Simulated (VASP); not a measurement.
# Be3PdCl3 (Pm-3m) in VASP: a series of runs, part 2 of 2

VASP 6.6.1. Earlier steps stand in the parts before.

### Step 3. Single point, PBE

INCAR

```
PREC     = Accurate       # precision mode
ENCUT    = 600            # plane-wave cutoff, eV
EDIFF    = 1E-6           # SCF threshold, eV
ISMEAR   = 0              # smearing method
SIGMA    = 0.1            # smearing width, eV
LREAL    = False          # projectors in reciprocal space
LASPH    = True           # aspherical terms in the spheres
NELM     = 120            # most SCF steps
ALGO     = Normal         # electronic algorithm
ISIF     = 2              # what is computed and relaxed
LWAVE    = False          # write WAVECAR
LCHARG   = True           # write CHGCAR
GGA      = PE             # functional
LELF     = True           # ELF
LVHAR    = True         
NBANDS   = 28             # bands
GGA_COMPAT= False
```

KPOINTS

```
Automatic mesh
0
Gamma
  8 8 8
```

POSCAR

```
Be3PdCl3
1.0
    4.7551760459      0.0000000000      0.0000000000
    0.0000000000      4.7551760459      0.0000000000
    0.0000000000      0.0000000000      4.7551760459
Be Pd Cl
3 1 3
Direct
    0.5000000000      0.0000000000      0.0000000000
    0.0000000000      0.5000000000      0.0000000000
    0.0000000000      0.0000000000      0.5000000000
    0.0000000000      0.0000000000      0.0000000000
    0.0000000000      0.5000000000      0.5000000000
    0.5000000000      0.0000000000      0.5000000000
    0.5000000000      0.5000000000      0.0000000000
```

Potentials or basis: VASP PAW PBE potentials, release 64 (Be, Pd, Cl).

Launch:

```console
$ cat potpaw_PBE.64/Be/POTCAR potpaw_PBE.64/Pd/POTCAR potpaw_PBE.64/Cl/POTCAR > POTCAR
$ mpirun -np 1 vasp_std > vasp.out
```

OUTCAR:

```text
PREC = Accurate
   ENCUT = 600
   EDIFF = 1E-6
   ISMEAR = 0
   LREAL = False
   LASPH = True
   NELM = 120
   ISIF = 2
   GGA = PE

 ion  position               nearest neighbor table
   1  0.500  0.000  0.000-   4 2.38   6 2.38   7 2.38   6 2.38   7 2.38   4 2.38
   2  0.000  0.500  0.000-   4 2.38   5 2.38   7 2.38   5 2.38   4 2.38   7 2.38
   3  0.000  0.000  0.500-   4 2.38   5 2.38   6 2.38   4 2.38   5 2.38   6 2.38
   4  0.000  0.000  0.000-   1 2.38   2 2.38   3 2.38   3 2.38   2 2.38   1 2.38
   5  0.000  0.500  0.500-   2 2.38   3 2.38   2 2.38   3 2.38
   6  0.500  0.000  0.500-   1 2.38   3 2.38   1 2.38   3 2.38
   7  0.500  0.500  0.000-   1 2.38   2 2.38   1 2.38   2 2.38

  LATTYP: Found a simple cubic cell.
 ALAT       =     4.7551760459

  Lattice vectors:

 A1 = (   4.7551760459,   0.0000000000,   0.0000000000)
 A2 = (   0.0000000000,   4.7551760459,   0.0000000000)
 A3 = (   0.0000000000,   0.0000000000,   4.7551760459)

Analysis of symmetry for initial positions (statically):
=====================================================================
 Subroutine PRICEL returns:
 Original cell was already a primitive cell.

 Routine SETGRP: Setting up the symmetry group for a
 simple cubic supercell.

 Subroutine GETGRP returns: Found 48 space group operations
 (whereof 48 operations were pure point group operations)
 out of a pool of 48 trial point group operations.

The static configuration has the point symmetry O_h .

Analysis of symmetry for dynamics (positions and initial velocities):
=====================================================================
 Subroutine PRICEL returns:
 Original cell was already a primitive cell.

 Routine SETGRP: Setting up the symmetry group for a
 simple cubic supercell.

 Subroutine GETGRP returns: Found 48 space group operations
 (whereof 48 operations were pure point group operations)
 out of a pool of 48 trial point group operations.

The dynamic configuration has the point symmetry O_h .

 Subroutine INISYM returns: Found 48 space group operations
 (whereof 48 operations are pure point group operations),
 and found     1 'primitive' translations

----------------------------------------------------------------------------------------

                                     Primitive cell

  volume of cell :     107.5226

  direct lattice vectors                    reciprocal lattice vectors
     4.755176046  0.000000000  0.000000000     0.210297156  0.000000000  0.000000000
     0.000000000  4.755176046  0.000000000     0.000000000  0.210297156  0.000000000
     0.000000000  0.000000000  4.755176046     0.000000000  0.000000000  0.210297156

  length of vectors
     4.755176046  4.755176046  4.755176046     0.210297156  0.210297156  0.210297156

  position of ions in fractional coordinates (direct lattice)
     0.500000000  0.000000000  0.000000000
     0.000000000  0.500000000  0.000000000
     0.000000000  0.000000000  0.500000000
     0.000000000  0.000000000  0.000000000
     0.000000000  0.500000000  0.500000000
[... 37 lines left out ...]
 Found     35 irreducible k-points:

 Following reciprocal coordinates:
            Coordinates               Weight
  0.000000  0.000000  0.000000      1.000000
  0.125000  0.000000  0.000000      6.000000
  0.250000  0.000000  0.000000      6.000000
  0.375000  0.000000  0.000000      6.000000
  0.500000  0.000000  0.000000      3.000000
  0.125000  0.125000  0.000000     12.000000
[... 16 lines left out ...]
  0.375000  0.375000  0.125000     24.000000
  0.500000  0.375000  0.125000     24.000000
 [... further k-points ...]
   k-points           NKPTS =     35   k-points in BZ     NKDIM =     35   number of bands    NBANDS=     28
   number of dos      NEDOS =    301   number of ions     NIONS =      7
   total plane-waves  NPLWV =  64000
   dimension x,y,z NGX =    40 NGY =   40 NGZ =   40
   dimension x,y,z NGXF=    80 NGYF=   80 NGZF=   80
   ions per type =               3   1   3
   NGX,Y,Z   is equivalent  to a cutoff of  13.98, 13.98, 13.98 a.u.
   NGXF,Y,Z  is equivalent  to a cutoff of  27.97, 27.97, 27.97 a.u.
 SYSTEM =  unknown system
   PREC   = accura    normal or accurate (medium, high low for compatibility)
   ISTART =      0    job   : 0-new  1-cont  2-samecut
   ICHARG =      2    charge: 1-file 2-atom 10-const
   ISPIN  =      1    spin polarized calculation?
   LNONCOLLINEAR =      F non collinear calculations
   LSORBIT =      F    spin-orbit coupling
   LASPH  =      T    aspherical Exc in radial PAW
   ENCUT  =  600.0 eV  44.10 Ry    6.64 a.u.   9.50  9.50  9.50*2*pi/ulx,y,z
   NELM   =    120;   NELMIN=  2; NELMDL= -5     # of ELM steps
   EDIFF  = 0.1E-05   stopping-criterion for ELM
   LREAL  =      F    real-space projection
   EDIFFG = 0.1E-04   stopping-criterion for IOM
   NSW    =      0    number of steps for IOM
   IBRION =     -1    ionic relax: 0-MD 1-quasi-New 2-CG
   NFREE  =      0    steps in history (QN), initial steepest desc. (CG)
   ISIF   =      2    stress and relaxation
   ISYM   =      2    0-nonsym 1-usesym 2-fastsym
   POTIM  = 0.5000    time-step for ionic-motion
   TEBEG  =    0.0;   TEEND  =   0.0 temperature during run
   PSTRESS=    0.0 pullay stress
   NELECT =      37.0000    total number of electrons
   NUPDOWN=      -1.0000    fix difference up-down
   EMIN   =  10.00;   EMAX   =-10.00  energy-range for DOS
   EFERMI =   0.00;   METHOD = LEGACY
   ISMEAR =     0;   SIGMA  =   0.10  broadening in eV -4-tet -1-fermi 0-gaus
   EFERMI_NEDOS =   21; number of points for ismear=-14 and -15
   IALGO  =     38    algorithm
   IMIX   =      4    mixing-type and parameters
     AMIX     =   0.40;   BMIX     =  1.00
     AMIX_MAG =   1.60;   BMIX_MAG =  1.00
  volume/ion in A,a.u.               =      15.36       103.66
  Fermi-wavevector in a.u.,A,eV,Ry     =   1.147208  2.167909 17.906437  1.316086
  Thomas-Fermi vector in A             =   2.283889
   LORBIT       =      0    0 simple, 1 ext, 2 COOP (PROOUT), +10 PAW based schemes
   GGA     = PE    functional components
   LHFCALC =     F    Hartree Fock is set to
   AEXX    =    0.0000 exact exchange contribution
   IVDW    =     0    specifies the selected vdW correction
   LEPSILON=     F    determine dielectric tensor
   LRPA    =     F    only Hartree local field effects (RPA)
 non-spin polarized calculation
 Gauss-broadening in eV      SIGMA  =   0.10
  energy-cutoff  :      600.00
  volume of cell :      107.52
 maximum number of plane-waves:      3695
 NGX is ok and might be reduce to    40
   NGX = 19   NGY = 19   NGZ = 19

 number of electron      37.0000000 magnetization

 Free energy of the ion-electron system (eV)
  ---------------------------------------------------
  ext. energy  EPLUGINS =         0.00000000
  ---------------------------------------------------
  free energy    TOTEN  =       -23.30621573 eV

  energy without entropy =      -23.29621742  energy(sigma->0) =      -23.30121657

 E-fermi :   6.1123     XC(G=0): -10.0674

 val. band max:        6.1043763150   @ k =   0.3750   0.2500   0.2500
 cond. band min:       6.1134487537   @ k =   0.2500   0.1250   0.1250
 fundamental gap:      0.0090724388
 Fermi energy:         6.1123004239

 k-point     1 :       0.0000    0.0000    0.0000
  band No.  band energies     occupation
      1     -11.6916      2.00000
      2     -10.4869      2.00000
      3     -10.4869      2.00000
      4      -1.2369      2.00000
      5      -1.2369      2.00000
      6      -1.2369      2.00000
[... 733 lines left out ...]
     27      12.7624      0.00000
     28      12.7890      0.00000

 [... further k-points ...]

------------------------ aborting loop because EDIFF is reached ----------------------------------------

  FORCE on cell =-STRESS in cart. coord.  units (eV):
  Direction    XX          YY          ZZ          XY          YZ          ZX
  --------------------------------------------------------------------------------------
  -------------------------------------------------------------------------------------
  Total        0.0005033      0.0005033      0.0005033      0.0000000      0.0000000     -0.0000000
  in kB        0.0074998      0.0074998      0.0074998      0.0000000      0.0000000     -0.0000000
  external PRESSURE =       0.0074998 kB  Pullay stress =       0.0000000 kB

 VOLUME and BASIS-vectors are now :
 -----------------------------------------------------------------------------
  energy-cutoff  :      600.00
  volume of cell :      107.52
      direct lattice vectors                 reciprocal lattice vectors
     4.755176046  0.000000000  0.000000000     0.210297156  0.000000000  0.000000000
     0.000000000  4.755176046  0.000000000     0.000000000  0.210297156  0.000000000
     0.000000000  0.000000000  4.755176046     0.000000000  0.000000000  0.210297156

 POSITION                                       TOTAL-FORCE (eV/Angst)
 -----------------------------------------------------------------------------------
      2.37759      0.00000      0.00000         0.000000      0.000000      0.000000
      0.00000      2.37759      0.00000         0.000000      0.000000      0.000000
      0.00000      0.00000      2.37759         0.000000      0.000000      0.000000
      0.00000      0.00000      0.00000         0.000000      0.000000      0.000000
      0.00000      2.37759      2.37759         0.000000      0.000000      0.000000
      2.37759      0.00000      2.37759         0.000000      0.000000      0.000000
      2.37759      2.37759      0.00000         0.000000      0.000000      0.000000
 -----------------------------------------------------------------------------------
    total drift:                                0.000000      0.000000     -0.000000

  FREE ENERGIE OF THE ION-ELECTRON SYSTEM (eV)
  ---------------------------------------------------
  free  energy   TOTEN  =       -23.3062157252 eV

  energy  without entropy=      -23.2962174219  energy(sigma->0) =      -23.30121657
```

Run time: 54 s. Hardware: 1 thread of Intel Xeon 6975P-C (Granite Rapids), shared host; peak memory 0.31 GiB.

What came out:

- Free energy: -23.3062 eV
- Pressure: 0.0 GPa
- Band gap on the k mesh: zero (an odd number of electrons rules out a gap without spin polarisation)

Caveat: an odd number of electrons without spin polarisation forces a metal; a magnetic or distorted state may lie lower.
